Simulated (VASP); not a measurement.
A run of VASP 6.6.1 is set up as follows.

POSCAR

```
PbSe
1.0
    0.0000000000      3.1009263293      3.1009263293
    3.1009263293      0.0000000000      3.1009263293
    3.1009263293      3.1009263293      0.0000000000
Pb Se
1 1
Direct
    0.0000000000      0.0000000000      0.0000000000
    0.5000000000      0.5000000000      0.5000000000
```

File INCAR.step1:

```
PREC     = Accurate       # precision mode
ENCUT    = 520            # plane-wave cutoff, eV
EDIFF    = 1E-5           # SCF threshold, eV
ISMEAR   = -1             # smearing method
SIGMA    = 0.05           # smearing width, eV
LREAL    = F              # projectors in reciprocal space
LASPH    = T              # aspherical terms in the spheres
NELM     = 100            # most SCF steps
ALGO     = Normal         # electronic algorithm
ISIF     = 2              # what is computed and relaxed
LWAVE    = T              # write WAVECAR
LCHARG   = F              # write CHGCAR
GGA      = PE             # functional
NBANDS   = 17             # bands
```

INCAR.step2

```
PREC     = Accurate       # precision mode
ENCUT    = 520            # plane-wave cutoff, eV
EDIFF    = 1E-6           # SCF threshold, eV
ISMEAR   = -1             # smearing method
SIGMA    = 0.05           # smearing width, eV
LREAL    = F              # projectors in reciprocal space
LASPH    = T              # aspherical terms in the spheres
NELM     = 100            # most SCF steps
ALGO     = Normal         # electronic algorithm
ISIF     = 2              # what is computed and relaxed
LWAVE    = F              # write WAVECAR
LCHARG   = F              # write CHGCAR
GGA      = B3             # functional
LHFCALC  = T              # exact exchange
AEXX     = 0.2            # exact-exchange fraction
AGGAX    = 0.72         
AGGAC    = 0.81         
ALDAC    = 0.19         
PRECFOCK = Normal       
ISTART   = 1            
NBANDS   = 17             # bands
```

Contents of KPOINTS:

```
regular mesh
0
Gamma
  4 4 4
```

Potentials or basis: VASP PAW PBE potentials, release 64 (Pb_d, Se).

Command:

```sh
$ cat potpaw_PBE.64/Pb_d/POTCAR potpaw_PBE.64/Se/POTCAR > POTCAR
$ cp INCAR.step1 INCAR
$ mpirun -np 1 vasp_std > vasp.out
$ cp INCAR.step2 INCAR
$ mpirun -np 1 vasp_std > vasp.out
```

Problem. Estimate the pressure.

Solution. 2.2 GPa.

Problem. What does it give for the band gap on the k mesh?

Solution. 1.39 eV.

Caveat: the k points lie up to 0.44 Å⁻¹ apart; the PAW data sets were made with another functional, which shifts forces and pressure a little; spin-orbit coupling is left out, which moves the levels of the heavy elements. A k mesh can miss the band edges.

Time and hardware: the B3LYP single point behind this (2 atoms in its input) took 19 min (wall time) on one MPI rank of AMD EPYC 7R43 (Zen 3). The host was shared with other jobs, which can slow a run.
